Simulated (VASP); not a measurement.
# Rb: single point with PBEsol

Crystal: Rb.

```
Rb
1.0
     0.00000    3.51427    3.51427
     3.51427    0.00000    3.51427
     3.51427    3.51427    0.00000
Rb
1
Direct
  0.00000 0.00000 0.00000
```

This isn't the form of Rb at room conditions, which is bcc.

| Property | Result |
| --- | --- |
| Program | VASP 6.6.1 |
| Task | single point |
| Functional | PBEsol |
| Potentials or basis | VASP PAW PBE potentials, release 64 (Rb_sv) |
| Cutoff | 500 eV |
| k mesh | 7 × 7 × 7 |
| Occupations | methfessel-paxton, width 0.05 eV |
| Spin | no spin polarisation |

The pressure is 0.0 GPa. The band gap on the k mesh is zero (an odd number of electrons rules out a gap without spin polarisation).

Levels at points of the mesh, in eV from the Fermi level:
| k point | band 3 | band 4 | band 5 | band 6 | band 7 | band 8 |
| --- | --- | --- | --- | --- | --- | --- |
| (0.00, 0.00, 0.00) | -13.01 | -13.01 | -2.18 | 3.50 | 3.50 | 3.50 |

Run time: 9.2 s on 1 thread of Intel(R) Xeon(R) Processor (Emerald Rapids), with other jobs on the host, peak memory 0.19 GiB.

Caveat: the PAW data sets were made with another functional, which shifts forces and pressure a little.
